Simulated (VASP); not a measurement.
# In (P6_3/mmc) in VASP: further runs

In is run at these levels: PBE; tasks: single point.

All numbers are computed with VASP 6.6.1; they aren't measurements. Logs are shortened: lines on timing, memory, paths and dates and some standing lists are left out, and cuts for length are marked.

## (1) The cell of the first run

It takes space group P6_3/mmc (No. 194, hexagonal). Conventional cell: a = 3.367 Å, b = 3.367 Å, c = 5.650 Å, α = 90.00°, β = 90.00°, γ = 120.00°. In (site symmetry -6m2) has 12 In at 3.37 to 3.43 Å within 4.4 Å.

This isn't the form of In at room conditions, which is tetragonal.

## (2) Single point, PBE

File INCAR:

```
PREC     = Accurate       # precision mode
ENCUT    = 520            # plane-wave cutoff, eV
EDIFF    = 1E-7           # SCF threshold, eV
ISMEAR   = -1             # smearing method
SIGMA    = 0.05           # smearing width, eV
LREAL    = False          # projectors in reciprocal space
LASPH    = True           # aspherical terms in the spheres
NELM     = 60             # most SCF steps
ALGO     = Normal         # electronic algorithm
ISIF     = 2              # what is computed and relaxed
LWAVE    = False          # write WAVECAR
LCHARG   = False          # write CHGCAR
GGA      = PE             # functional
NBANDS   = 20             # bands
```

File KPOINTS:

```
regular mesh
0
Gamma
  14 14 8
```

File POSCAR:

```
In
1.0
    3.3665953807      0.0000000000      0.0000000000
   -1.6832976903      2.9155571240      0.0000000000
    0.0000000000      0.0000000000      5.6499333663
In
2
Direct
    0.3333333333      0.6666666667      0.2500000000
    0.6666666667      0.3333333333      0.7500000000
```

Potentials or basis: VASP PAW PBE potentials, release 64 (In_d).

Command:

```console
cat potpaw_PBE.64/In_d/POTCAR > POTCAR
mpirun -np 1 vasp_std > vasp.out
```

OUTCAR:

```text
PREC = Accurate
   ENCUT = 520
   EDIFF = 1E-7
   ISMEAR = -1
   LREAL = False
   LASPH = True
   NELM = 60
   ISIF = 2
   GGA = PE

 ion  position               nearest neighbor table
   1  0.333  0.667  0.250-   2 3.43   2 3.43   2 3.43   2 3.43   2 3.43   2 3.43
   2  0.667  0.333  0.750-   1 3.43   1 3.43   1 3.43   1 3.43   1 3.43   1 3.43

  LATTYP: Found a hexagonal cell.
 ALAT       =     3.3665953807
 C/A-ratio  =     1.6782335646

  Lattice vectors:

 A1 = (   3.3665953807,   0.0000000000,   0.0000000000)
 A2 = (  -1.6832976903,   2.9155571240,   0.0000000000)
 A3 = (   0.0000000000,   0.0000000000,   5.6499333663)

Analysis of symmetry for initial positions (statically):
=====================================================================
 Subroutine PRICEL returns:
 Original cell was already a primitive cell.

 Routine SETGRP: Setting up the symmetry group for a
 hexagonal supercell.

 Subroutine GETGRP returns: Found 24 space group operations
 (whereof 12 operations were pure point group operations)
 out of a pool of 24 trial point group operations.

The static configuration has the point symmetry D_3d.
 The point group associated with its full space group is D_6h.

Analysis of symmetry for dynamics (positions and initial velocities):
=====================================================================
 Subroutine PRICEL returns:
 Original cell was already a primitive cell.

 Routine SETGRP: Setting up the symmetry group for a
 hexagonal supercell.

 Subroutine GETGRP returns: Found 24 space group operations
 (whereof 12 operations were pure point group operations)
 out of a pool of 24 trial point group operations.

The dynamic configuration has the point symmetry D_3d.
 The point group associated with its full space group is D_6h.

 Subroutine INISYM returns: Found 24 space group operations
 (whereof 12 operations are pure point group operations),
 and found     1 'primitive' translations

----------------------------------------------------------------------------------------

                                     Primitive cell

  volume of cell :      55.4569

  direct lattice vectors                    reciprocal lattice vectors
     3.366595381  0.000000000  0.000000000     0.297035992  0.171493810  0.000000000
    -1.683297690  2.915557124  0.000000000     0.000000000  0.342987620  0.000000000
     0.000000000  0.000000000  5.649933366     0.000000000  0.000000000  0.176993238

  length of vectors
     3.366595381  3.366595381  5.649933366     0.342987620  0.342987620  0.176993238

  position of ions in fractional coordinates (direct lattice)
     0.333333333  0.666666667  0.250000000
     0.666666667  0.333333333  0.750000000

  ion indices of the primitive-cell ions
   primitive index   ion index
                 1           1
                 2           2

----------------------------------------------------------------------------------------

 KPOINTS: regular mesh

Automatic generation of k-mesh.
 Grid dimensions read from file:
 generate k-points for:   14   14    8

 Generating k-lattice:

  Cartesian coordinates                     Fractional coordinates (reciprocal lattice)
     0.021216857  0.012249558  0.000000000     0.071428571  0.000000000  0.000000000
     0.000000000  0.024499116  0.000000000     0.000000000  0.071428571  0.000000000
     0.000000000  0.000000000  0.022124155     0.000000000  0.000000000  0.125000000

  Length of vectors
     0.024499116  0.024499116  0.022124155

  Shift w.r.t. Gamma in fractional coordinates (k-lattice)
     0.000000000  0.000000000  0.000000000

 Subroutine IBZKPT returns following result:
 ===========================================

 Found    120 irreducible k-points:

 Following reciprocal coordinates:
            Coordinates               Weight
  0.000000  0.000000  0.000000      1.000000
  0.071429  0.000000  0.000000      6.000000
  0.142857  0.000000  0.000000      6.000000
  0.214286  0.000000  0.000000      6.000000
  0.285714  0.000000  0.000000      6.000000
  0.357143  0.000000  0.000000      6.000000
[... 16 lines left out ...]
  0.285714  0.285714  0.000000      6.000000
  0.357143  0.285714  0.000000      6.000000
 [... further k-points ...]
   k-points           NKPTS =    120   k-points in BZ     NKDIM =    120   number of bands    NBANDS=     20
   number of dos      NEDOS =    301   number of ions     NIONS =      2
   total plane-waves  NPLWV =  32928
   dimension x,y,z NGX =    28 NGY =   28 NGZ =   42
   dimension x,y,z NGXF=    56 NGYF=   56 NGZF=   84
   ions per type =               2
   NGX,Y,Z   is equivalent  to a cutoff of  13.83, 13.83, 12.36 a.u.
   NGXF,Y,Z  is equivalent  to a cutoff of  27.65, 27.65, 24.72 a.u.
 SYSTEM =  unknown system
   PREC   = accura    normal or accurate (medium, high low for compatibility)
   ISTART =      0    job   : 0-new  1-cont  2-samecut
   ICHARG =      2    charge: 1-file 2-atom 10-const
   ISPIN  =      1    spin polarized calculation?
   LNONCOLLINEAR =      F non collinear calculations
   LSORBIT =      F    spin-orbit coupling
   LASPH  =      T    aspherical Exc in radial PAW
   ENCUT  =  520.0 eV  38.22 Ry    6.18 a.u.   6.26  6.26 10.51*2*pi/ulx,y,z
   NELM   =     60;   NELMIN=  2; NELMDL= -5     # of ELM steps
   EDIFF  = 0.1E-06   stopping-criterion for ELM
   LREAL  =      F    real-space projection
   EDIFFG = 0.1E-05   stopping-criterion for IOM
   NSW    =      0    number of steps for IOM
   IBRION =     -1    ionic relax: 0-MD 1-quasi-New 2-CG
   NFREE  =      0    steps in history (QN), initial steepest desc. (CG)
   ISIF   =      2    stress and relaxation
   ISYM   =      2    0-nonsym 1-usesym 2-fastsym
   POTIM  = 0.5000    time-step for ionic-motion
   TEBEG  =    0.0;   TEEND  =   0.0 temperature during run
   PSTRESS=    0.0 pullay stress
   NELECT =      26.0000    total number of electrons
   NUPDOWN=      -1.0000    fix difference up-down
   EMIN   =  10.00;   EMAX   =-10.00  energy-range for DOS
   EFERMI =   0.00;   METHOD = LEGACY
   ISMEAR =    -1;   SIGMA  =   0.05  broadening in eV -4-tet -1-fermi 0-gaus
   EFERMI_NEDOS =   21; number of points for ismear=-14 and -15
   IALGO  =     38    algorithm
   IMIX   =      4    mixing-type and parameters
     AMIX     =   0.40;   BMIX     =  1.00
     AMIX_MAG =   1.60;   BMIX_MAG =  1.00
  volume/ion in A,a.u.               =      27.73       187.12
  Fermi-wavevector in a.u.,A,eV,Ry     =   1.271786  2.403327 22.006599  1.617439
  Thomas-Fermi vector in A             =   2.404700
   LORBIT       =      0    0 simple, 1 ext, 2 COOP (PROOUT), +10 PAW based schemes
   GGA     = PE    functional components
   LHFCALC =     F    Hartree Fock is set to
   AEXX    =    0.0000 exact exchange contribution
   IVDW    =     0    specifies the selected vdW correction
   LEPSILON=     F    determine dielectric tensor
   LRPA    =     F    only Hartree local field effects (RPA)
 non-spin polarized calculation
  energy-cutoff  :      520.00
  volume of cell :       55.46
 maximum number of plane-waves:      1511
 NGX is ok and might be reduce to    28

 number of electron      26.0000004 magnetization

 Free energy of the ion-electron system (eV)
  ---------------------------------------------------
  ext. energy  EPLUGINS =         0.00000000
  ---------------------------------------------------
  free energy    TOTEN  =        -5.11516166 eV

  energy without entropy =       -5.10822271  energy(sigma->0) =       -5.11169219

 E-fermi :   6.9376     XC(G=0):  -9.9798

 val. band max:        6.9351935631   @ k =   0.2857   0.0714   0.0000
 cond. band min:       6.9513191830   @ k =   0.4286   0.0000   0.2500
 fundamental gap:      0.0161256198
 Fermi energy:         6.9376221692

 k-point     1 :       0.0000    0.0000    0.0000
  band No.  band energies     occupation
      1      -7.7467      2.00000
      2      -7.7139      2.00000
      3      -7.6762      2.00000
      4      -7.6762      2.00000
      5      -7.6545      2.00000
      6      -7.6545      2.00000
[... 12 lines left out ...]
     19      17.7654      0.00000
     20      18.1593      0.00000

 k-point     2 :       0.0714    0.0000    0.0000
  band No.  band energies     occupation
      1      -7.7408      2.00000
      2      -7.7132      2.00000
      3      -7.6717      2.00000
      4      -7.6629      2.00000
      5      -7.6539      2.00000
      6      -7.6418      2.00000
[... 12 lines left out ...]
     19      18.0391      0.00000
     20      18.6128      0.00000

 k-point     3 :       0.1429    0.0000    0.0000
  band No.  band energies     occupation
      1      -7.7470      2.00000
      2      -7.6987      2.00000
      3      -7.6682      2.00000
      4      -7.6341      2.00000
      5      -7.6256      2.00000
      6      -7.6101      2.00000
[... 12 lines left out ...]
     19      17.2279      0.00000
     20      18.2392      0.00000

 k-point     4 :       0.2143    0.0000    0.0000
  band No.  band energies     occupation
      1      -7.7748      2.00000
      2      -7.6838      2.00000
      3      -7.6597      2.00000
      4      -7.6438      2.00000
      5      -7.6175      2.00000
      6      -7.5860      2.00000
[... 12 lines left out ...]
     19      16.6287      0.00000
     20      17.8810      0.00000

 k-point     5 :       0.2857    0.0000    0.0000
  band No.  band energies     occupation
      1      -7.8075      2.00000
      2      -7.6999      2.00000
      3      -7.6848      2.00000
      4      -7.6361      2.00000
      5      -7.6212      2.00000
      6      -7.5388      2.00000
[... 12 lines left out ...]
     19      15.9382      0.00000
     20      17.6739      0.00000

 k-point     6 :       0.3571    0.0000    0.0000
  band No.  band energies     occupation
      1      -7.8368      2.00000
      2      -7.7241      2.00000
      3      -7.7171      2.00000
      4      -7.6519      2.00000
      5      -7.5866      2.00000
      6      -7.5647      2.00000
[... 12 lines left out ...]
     19      15.3761      0.00000
     20      17.3015      0.00000

 k-point     7 :       0.4286    0.0000    0.0000
  band No.  band energies     occupation
      1      -7.8569      2.00000
      2      -7.7520      2.00000
      3      -7.7296      2.00000
      4      -7.6625      2.00000
      5      -7.5812      2.00000
      6      -7.5632      2.00000
[... 12 lines left out ...]
     19      15.0181      0.00000
     20      17.0392      0.00000
[... 277 lines left out ...]
 k-point    20 :       0.2143    0.2143    0.0000
  band No.  band energies     occupation
      1      -7.7272      2.00000
      2      -7.7220      2.00000
      3      -7.7134      2.00000
      4      -7.6598      2.00000
      5      -7.5907      2.00000
      6      -7.5587      2.00000
[... 12 lines left out ...]
     19      14.3708      0.00000
     20      19.3874      0.00000

 k-point    21 :       0.2857    0.2143    0.0000
  band No.  band energies     occupation
      1      -7.7557      2.00000
      2      -7.7331      2.00000
      3      -7.6734      2.00000
      4      -7.6583      2.00000
      5      -7.5801      2.00000
      6      -7.5779      2.00000
[... 12 lines left out ...]
     19      13.6891      0.00000
     20      19.4116      0.00000

 k-point    22 :       0.3571    0.2143    0.0000
  band No.  band energies     occupation
      1      -7.7717      2.00000
      2      -7.7416      2.00000
      3      -7.6521      2.00000
      4      -7.6440      2.00000
      5      -7.5970      2.00000
      6      -7.5641      2.00000
[... 12 lines left out ...]
     19      13.4059      0.00000
     20      19.2841      0.00000

 k-point    23 :       0.2857    0.2857    0.0000
  band No.  band energies     occupation
      1      -7.7730      2.00000
      2      -7.6722      2.00000
      3      -7.6710      2.00000
      4      -7.6477      2.00000
      5      -7.5999      2.00000
      6      -7.5473      2.00000
[... 12 lines left out ...]
     19      12.8151      0.00000
     20      21.4019      0.00000

 k-point    24 :       0.3571    0.2857    0.0000
  band No.  band energies     occupation
      1      -7.7792      2.00000
      2      -7.6721      2.00000
      3      -7.6368      2.00000
      4      -7.6270      2.00000
      5      -7.6139      2.00000
      6      -7.5664      2.00000
[... 12 lines left out ...]
     19      12.5345      0.00000
     20      21.4849      0.00000

 [... further k-points ...]

------------------------ aborting loop because EDIFF is reached ----------------------------------------

  FORCE on cell =-STRESS in cart. coord.  units (eV):
  Direction    XX          YY          ZZ          XY          YZ          ZX
  --------------------------------------------------------------------------------------
  -------------------------------------------------------------------------------------
  Total       -0.0094861     -0.0094861     -0.0201006     -0.0000000     -0.0000000      0.0000000
  in kB       -0.2740566     -0.2740566     -0.5807164     -0.0000000     -0.0000000      0.0000000
  external PRESSURE =      -0.3762765 kB  Pullay stress =       0.0000000 kB

 VOLUME and BASIS-vectors are now :
 -----------------------------------------------------------------------------
  energy-cutoff  :      520.00
  volume of cell :       55.46
      direct lattice vectors                 reciprocal lattice vectors
     3.366595381  0.000000000  0.000000000     0.297035992  0.171493810  0.000000000
    -1.683297690  2.915557124  0.000000000     0.000000000  0.342987620  0.000000000
     0.000000000  0.000000000  5.649933366     0.000000000  0.000000000  0.176993238

 POSITION                                       TOTAL-FORCE (eV/Angst)
 -----------------------------------------------------------------------------------
     -0.00000      1.94370      1.41248         0.000000      0.000000      0.000000
      1.68330      0.97185      4.23745        -0.000000      0.000000      0.000000
 -----------------------------------------------------------------------------------
    total drift:                                0.000000     -0.000000      0.000000

  FREE ENERGIE OF THE ION-ELECTRON SYSTEM (eV)
  ---------------------------------------------------
  free  energy   TOTEN  =        -5.1151616605 eV

  energy  without entropy=       -5.1082227118  energy(sigma->0) =       -5.11169219
```

It took 51 s on 1 thread of AMD EPYC 9R45 (Zen 5), shared host; peak memory 0.21 GiB.

What came out:

```yaml
Free_energy: -5.1152 eV
Pressure: 0.0 GPa
Band_gap_on_the_k_mesh: zero (bands 13 and 14 overlap by 5.75 eV)
```

Caveat: spin-orbit coupling is left out, which moves the levels of the heavy elements.

## (3) Single point, PBE

File INCAR:

```
SYSTEM = In
  PREC = Accurate
  ENCUT = 520
  EDIFF = 1E-6
  ISMEAR = -1
  SIGMA = 0.05
  LREAL = .False.
  LASPH = .True.
  NELM = 80
  ALGO = Normal
  ISIF = 2
  LWAVE = .False.
  LCHARG = .False.
  GGA = PE
  NBANDS = 20
```

File KPOINTS:

```
Automatic mesh
0
Gamma
  14 14 8
  0 0 0
```

File POSCAR:

```
In
1.0
    3.3549371347      0.0000000000      0.0000000000
   -1.6774685673      2.9054607868      0.0000000000
    0.0000000000      0.0000000000      5.6915475927
In
2
Direct
    0.3333333333      0.6666666667      0.2500000000
    0.6666666667      0.3333333333      0.7500000000
```

Potentials or basis: VASP PAW PBE potentials, release 64 (In_d).

Command:

```console
cat potpaw_PBE.64/In_d/POTCAR > POTCAR
mpirun -np 1 vasp_std > vasp.out
```

Run time: 50 s. Hardware: 1 thread of AMD EPYC 9R45 (Zen 5), shared host; peak memory 0.21 GiB.

The run converged. Its results:

```
Free energy            : -5.1146 eV
Pressure               : -0.1 GPa
Band gap on the k mesh : zero (bands 13 and 14 overlap by 5.69 eV)
```

Stress tensor (GPa, compression positive):
```
 0.09  0.00  0.00
 0.00  0.09  0.00
 0.00  0.00 -0.36
```

Levels at points of the mesh, in eV from the Fermi level:
| k point | band 9 | band 10 | band 11 | band 12 | band 13 | band 14 | band 15 | band 16 | band 17 | band 18 |
| --- | --- | --- | --- | --- | --- | --- | --- | --- | --- | --- |
| (0.00, 0.00, 0.00) | -14.38 | -14.38 | -9.21 | -4.74 | -3.30 | 8.36 | 8.36 | 9.24 | 10.04 | 10.04 |
| (0.50, 0.00, 0.00) | -14.34 | -14.32 | -4.68 | -3.95 | -0.23 | 0.09 | 0.88 | 2.78 | 4.18 | 7.52 |
| (0.00, 0.00, 0.50) | -14.43 | -14.43 | -7.96 | -7.96 | 2.37 | 2.37 | 9.27 | 9.27 | 9.27 | 9.27 |
| (0.50, 0.00, 0.50) | -14.33 | -14.33 | -3.53 | -3.53 | -2.53 | -2.53 | 5.55 | 5.55 | 5.57 | 5.57 |

Caveat: spin-orbit coupling is left out, which moves the levels of the heavy elements.
